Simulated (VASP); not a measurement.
# PtSe (Immm) in VASP: a series of runs, part 2 of 2

VASP 6.6.1. Earlier steps stand in the parts before.

## (4) Single point, PBE

Input file INCAR:

```
PREC = Accurate
ENCUT = 500
EDIFF = 1E-6
ISMEAR = -1
SIGMA = 0.05
LREAL = False
LASPH = True
NELM = 120
ALGO = Normal
ISIF = 2
LWAVE = False
LCHARG = False
GGA = PE
NBANDS = 15
GGA_COMPAT = False
```

Input file KPOINTS:

```
Automatic mesh
0
Gamma
  7 7 7
```

Input file POSCAR:

```
PtSe
1.0
    0.0139920556      2.7984111300      2.7984111300
    2.7984111300      0.0139920556      2.7984111300
    2.8124031856      2.8124031856      0.0000000000
Pt Se
1 1
Direct
    0.5000000000      0.5000000000      0.5000000000
    0.0000000000      0.0000000000      0.0000000000
```

Potentials or basis: VASP PAW PBE potentials, release 64 (Pt, Se).

Command:

```console
$ cat potpaw_PBE.64/Pt/POTCAR potpaw_PBE.64/Se/POTCAR > POTCAR
$ mpirun -np 1 vasp_std > vasp.out
```

OUTCAR:

```text
PREC = Accurate
   ENCUT = 500
   EDIFF = 1E-6
   ISMEAR = -1
   LREAL = False
   LASPH = True
   NELM = 120
   ISIF = 2
   GGA = PE

 ion  position               nearest neighbor table
   1  0.500  0.500  0.500-   2 2.80   2 2.80   2 2.80   2 2.80   2 2.80   2 2.80
   2  0.000  0.000  0.000-   1 2.80   1 2.80   1 2.80   1 2.80   1 2.80   1 2.80

  LATTYP: Found a body centered orthorhombic cell.
 ALAT       =     3.9377632183
 B/A-ratio  =     1.0100502512
 C/A-ratio  =     1.4213201632

  Lattice vectors:

 A1 = (   2.7984111300,   0.0139920556,  -2.7984111300)
 A2 = (  -2.7984111300,  -0.0139920556,  -2.7984111300)
 A3 = (   0.0139920556,   2.7984111300,   2.7984111300)

Analysis of symmetry for initial positions (statically):
=====================================================================
 Subroutine PRICEL returns:
 Original cell was already a primitive cell.

 Routine SETGRP: Setting up the symmetry group for a
 body centered orthorhombic supercell.

 Subroutine GETGRP returns: Found  8 space group operations
 (whereof  8 operations were pure point group operations)
 out of a pool of  8 trial point group operations.

The static configuration has the point symmetry D_2h.

Analysis of symmetry for dynamics (positions and initial velocities):
=====================================================================
 Subroutine PRICEL returns:
 Original cell was already a primitive cell.

 Routine SETGRP: Setting up the symmetry group for a
 body centered orthorhombic supercell.

 Subroutine GETGRP returns: Found  8 space group operations
 (whereof  8 operations were pure point group operations)
 out of a pool of  8 trial point group operations.

The dynamic configuration has the point symmetry D_2h.

 Subroutine INISYM returns: Found  8 space group operations
 (whereof  8 operations are pure point group operations),
 and found     1 'primitive' translations

----------------------------------------------------------------------------------------

                                     Primitive cell

  volume of cell :      43.8282

  direct lattice vectors                    reciprocal lattice vectors
     0.013992056  2.798411130  2.798411130    -0.179570670  0.179570670  0.178672817
     2.798411130  0.013992056  2.798411130     0.179570670 -0.179570670  0.178672817
     2.812403186  2.812403186  0.000000000     0.177783898  0.177783898 -0.178672817

  length of vectors
     3.957575708  3.957575708  3.977338728     0.310508014  0.310508014  0.308444815

  position of ions in fractional coordinates (direct lattice)
     0.500000000  0.500000000  0.500000000
     0.000000000  0.000000000  0.000000000

  ion indices of the primitive-cell ions
   primitive index   ion index
                 1           1
                 2           2

----------------------------------------------------------------------------------------

 KPOINTS: Automatic mesh

Automatic generation of k-mesh.
 Grid dimensions read from file:
 generate k-points for:    7    7    7

 Generating k-lattice:

  Cartesian coordinates                     Fractional coordinates (reciprocal lattice)
    -0.025652953  0.025652953  0.025524688     0.142857143 -0.000000000  0.000000000
[... 42 lines left out ...]
   number of dos      NEDOS =    301   number of ions     NIONS =      2
   total plane-waves  NPLWV =  27000
   dimension x,y,z NGX =    30 NGY =   30 NGZ =   30
   dimension x,y,z NGXF=    60 NGYF=   60 NGZF=   60
   ions per type =               1   1
   NGX,Y,Z   is equivalent  to a cutoff of  12.60, 12.60, 12.54 a.u.
   NGXF,Y,Z  is equivalent  to a cutoff of  25.20, 25.20, 25.08 a.u.
 SYSTEM =  unknown system
   PREC   = accura    normal or accurate (medium, high low for compatibility)
   ISTART =      0    job   : 0-new  1-cont  2-samecut
   ICHARG =      2    charge: 1-file 2-atom 10-const
   ISPIN  =      1    spin polarized calculation?
   LNONCOLLINEAR =      F non collinear calculations
   LSORBIT =      F    spin-orbit coupling
   LASPH  =      T    aspherical Exc in radial PAW
   ENCUT  =  500.0 eV  36.75 Ry    6.06 a.u.   7.22  7.22  7.25*2*pi/ulx,y,z
   NELM   =    120;   NELMIN=  2; NELMDL= -5     # of ELM steps
   EDIFF  = 0.1E-05   stopping-criterion for ELM
   LREAL  =      F    real-space projection
   EDIFFG = 0.1E-04   stopping-criterion for IOM
   NSW    =      0    number of steps for IOM
   IBRION =     -1    ionic relax: 0-MD 1-quasi-New 2-CG
   NFREE  =      0    steps in history (QN), initial steepest desc. (CG)
   ISIF   =      2    stress and relaxation
   ISYM   =      2    0-nonsym 1-usesym 2-fastsym
   POTIM  = 0.5000    time-step for ionic-motion
   TEBEG  =    0.0;   TEEND  =   0.0 temperature during run
   PSTRESS=    0.0 pullay stress
   NELECT =      16.0000    total number of electrons
   NUPDOWN=      -1.0000    fix difference up-down
   EMIN   =  10.00;   EMAX   =-10.00  energy-range for DOS
   EFERMI =   0.00;   METHOD = LEGACY
   ISMEAR =    -1;   SIGMA  =   0.05  broadening in eV -4-tet -1-fermi 0-gaus
   EFERMI_NEDOS =   21; number of points for ismear=-14 and -15
   IALGO  =     38    algorithm
   IMIX   =      4    mixing-type and parameters
     AMIX     =   0.40;   BMIX     =  1.00
     AMIX_MAG =   1.60;   BMIX_MAG =  1.00
  volume/ion in A,a.u.               =      21.91       147.88
  Fermi-wavevector in a.u.,A,eV,Ry     =   1.170030  2.211036 18.625964  1.368970
  Thomas-Fermi vector in A             =   2.306494
   LORBIT       =      0    0 simple, 1 ext, 2 COOP (PROOUT), +10 PAW based schemes
   GGA     = PE    functional components
   LHFCALC =     F    Hartree Fock is set to
   AEXX    =    0.0000 exact exchange contribution
   IVDW    =     0    specifies the selected vdW correction
   LEPSILON=     F    determine dielectric tensor
   LRPA    =     F    only Hartree local field effects (RPA)
 non-spin polarized calculation
  energy-cutoff  :      500.00
  volume of cell :       43.83
 maximum number of plane-waves:      1126
 NGX is ok and might be reduce to    30

 number of electron      16.0000000 magnetization

 Free energy of the ion-electron system (eV)
  ---------------------------------------------------
  ext. energy  EPLUGINS =         0.00000000
  ---------------------------------------------------
  free energy    TOTEN  =        -9.28749470 eV

  energy without entropy =       -9.27795676  energy(sigma->0) =       -9.28272573

 E-fermi :   5.0835     XC(G=0): -10.6098

 val. band max:        4.9949438160   @ k =   0.2857   0.2857   0.1429
 cond. band min:       5.1783593818   @ k =   0.1429   0.1429   0.4286
 fundamental gap:      0.1834155658
 Fermi energy:         5.0835312010

 k-point     1 :       0.0000    0.0000    0.0000
  band No.  band energies     occupation
      1      -8.7593      2.00000
      2       2.8567      2.00000
      3       2.8576      2.00000
      4       2.8858      2.00000
      5       2.9035      2.00000
      6       2.9211      2.00000
      7       3.9946      2.00000
      8       4.0277      2.00000
      9       4.0619      2.00000
     10       5.6944      0.00001
     11      15.4408      0.00000
     12      15.9835      0.00000
     13      16.0375      0.00000
     14      16.0957      0.00000
[... 401 lines left out ...]
      2       0.4459      2.00000
      3       1.7555      2.00000
      4       1.9586      2.00000
      5       2.9542      2.00000
      6       3.3029      2.00000
      7       3.7797      2.00000
      8       4.9949      1.70935
      9       5.6141      0.00005
     10       9.3520      0.00000
     11      11.5204      0.00000
     12      13.3765      0.00000
     13      14.2779      0.00000
     14      15.6967      0.00000
     15      18.2184      0.00000

 [... further k-points ...]

------------------------ aborting loop because EDIFF is reached ----------------------------------------

  FORCE on cell =-STRESS in cart. coord.  units (eV):
  Direction    XX          YY          ZZ          XY          YZ          ZX
  --------------------------------------------------------------------------------------
  -------------------------------------------------------------------------------------
  Total       -4.0014943     -4.0014943     -4.0021541     -0.0514854      0.0000000      0.0000000
  in kB     -146.2780255   -146.2780255   -146.3021441     -1.8820912      0.0000000      0.0000000
  external PRESSURE =    -146.2860650 kB  Pullay stress =       0.0000000 kB

 VOLUME and BASIS-vectors are now :
 -----------------------------------------------------------------------------
  energy-cutoff  :      500.00
  volume of cell :       43.83
      direct lattice vectors                 reciprocal lattice vectors
     0.013992056  2.798411130  2.798411130    -0.179570670  0.179570670  0.178672817
     2.798411130  0.013992056  2.798411130     0.179570670 -0.179570670  0.178672817
     2.812403186  2.812403186  0.000000000     0.177783898  0.177783898 -0.178672817

 POSITION                                       TOTAL-FORCE (eV/Angst)
 -----------------------------------------------------------------------------------
      2.81240      2.81240      2.79841         0.000000      0.000000      0.000000
      0.00000      0.00000      0.00000         0.000000      0.000000     -0.000000
 -----------------------------------------------------------------------------------
    total drift:                                0.000000     -0.000000      0.000000

  FREE ENERGIE OF THE ION-ELECTRON SYSTEM (eV)
  ---------------------------------------------------
  free  energy   TOTEN  =        -9.2874947006 eV

  energy  without entropy=       -9.2779567565  energy(sigma->0) =       -9.28272573
```

Run time: 42 s. Hardware: 1 thread of Intel Xeon 8481C, shared host; peak memory 0.2 GiB.

Results:

```
Free energy            : -9.2875 eV
Pressure               : -14.6 GPa
Band gap on the k mesh : zero (bands 8 and 9 overlap by 3.18 eV)
```

Caveat: the cell stands under tension; spin-orbit coupling is left out, which moves the levels of the heavy elements.

## (5) Single point, PBE

Input file INCAR:

```
SYSTEM = PtSe
ALGO = Normal
EDIFF = 1E-6
ENCUT = 500
GGA = PE
GGA_COMPAT = .False.
ISIF = 2
ISMEAR = -1
LASPH = .True.
LCHARG = .False.
LREAL = .False.
LWAVE = .False.
NBANDS = 15
NELM = 120
PREC = Accurate
SIGMA = 0.05
```

Input file KPOINTS:

```
k-points
0
Gamma
  7 7 7
  0 0 0
```

Input file POSCAR:

```
PtSe
1.0
   -0.0139920556      2.7984111300      2.7984111300
    2.7984111300     -0.0139920556      2.7984111300
    2.7844190743      2.7844190743      0.0000000000
Pt Se
1 1
Direct
    0.5000000000      0.5000000000      0.5000000000
    0.0000000000      0.0000000000      0.0000000000
```

Command:

```console
$ cat potpaw_PBE.64/Pt/POTCAR potpaw_PBE.64/Se/POTCAR > POTCAR
$ mpirun -np 1 vasp_std > vasp.out
```

Run time: 42 s. Hardware: 1 thread of Intel Xeon 8481C, shared host; peak memory 0.19 GiB.

Results (log left out):

```yaml
Free_energy: -9.2875 eV
Pressure: -14.6 GPa
Band_gap_on_the_k_mesh: zero (bands 8 and 9 overlap by 3.18 eV)
```

Stress tensor (GPa, compression positive):
```
-14.63   0.19   0.00
  0.19 -14.63   0.00
  0.00   0.00 -14.63
```

Levels at points of the mesh, in eV from the Fermi level:
| k point | band 4 | band 5 | band 6 | band 7 | band 8 | band 9 | band 10 | band 11 | band 12 | band 13 |
| --- | --- | --- | --- | --- | --- | --- | --- | --- | --- | --- |
| (0.00, 0.00, 0.00) | -2.20 | -2.18 | -2.16 | -1.09 | -1.06 | -1.02 | 0.61 | 10.36 | 10.90 | 10.95 |

Caveat: the cell stands under tension; spin-orbit coupling is left out, which moves the levels of the heavy elements.

## (6) The runs side by side

| cell | gap on the mesh (eV) | pressure (GPa) |
| --- | --- | --- |
| a = 3.958, b = 3.958, c = 3.997 Å, angles 59.7, 59.7, 59.3°, 2 atoms | none | -14.6 |
| a = 3.958, b = 3.958, c = 4.037 Å, angles 59.3, 59.3, 58.7°, 2 atoms | none | -14.6 |
| a = 3.958, b = 3.958, c = 3.977 Å, angles 59.8, 59.8, 59.7°, 2 atoms | none | -14.6 |
| a = 3.958, b = 3.958, c = 3.938 Å, angles 60.2, 60.2, 60.3°, 2 atoms | none | -14.6 |

Alike in all rows: task single point; level PBE; potentials or basis VASP PAW PBE potentials, release 64 (Pt, Se); no spin polarisation; k mesh 7 × 7 × 7; cutoff (eV) 500; smearing fermi-dirac 0.05 eV.

Caveats: the cell stands under tension; spin-orbit coupling is left out, which moves the levels of the heavy elements.

Absolute energies hang on the potentials; compare differences alone.

The gap in the log of VASP goes by the Fermi energy; the results here count the filled bands.